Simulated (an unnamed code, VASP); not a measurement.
## W in VASP and in the unnamed code

```xyz
1
Lattice="2.7309 0.0000 0.0000 -0.9103 2.5747 0.0000 -0.9103 -1.2874 2.2298" Properties=species:S:1:pos:R:3 pbc="T T T"
W     0.0000    0.0000    0.0000
```

Alike in both runs: functional PBEsol; k mesh 13 × 13 × 13; occupations fermi-dirac, width 0.05 eV; no spin polarisation.

The unnamed code relaxed the structure, and its values are those at the end. VASP's run is a single point on that final structure, the one shown.

|  | VASP | unnamed code |
| --- | --- | --- |
| version | VASP 6.6.1 | unnamed code |
| potentials or method | VASP PAW PBE potentials, release 64 (W_sv), cutoff 500 eV | plane waves, PAW |
| valence electrons in the cell | 14 | 14 |

VASP gave:

```
pressure (GPa) : 0.6
```

Which values does the unnamed code return?

Pressure (GPa): 0.0.

VASP's potentials were made for PBE, not for PBEsol.

Spin-orbit coupling is off throughout.
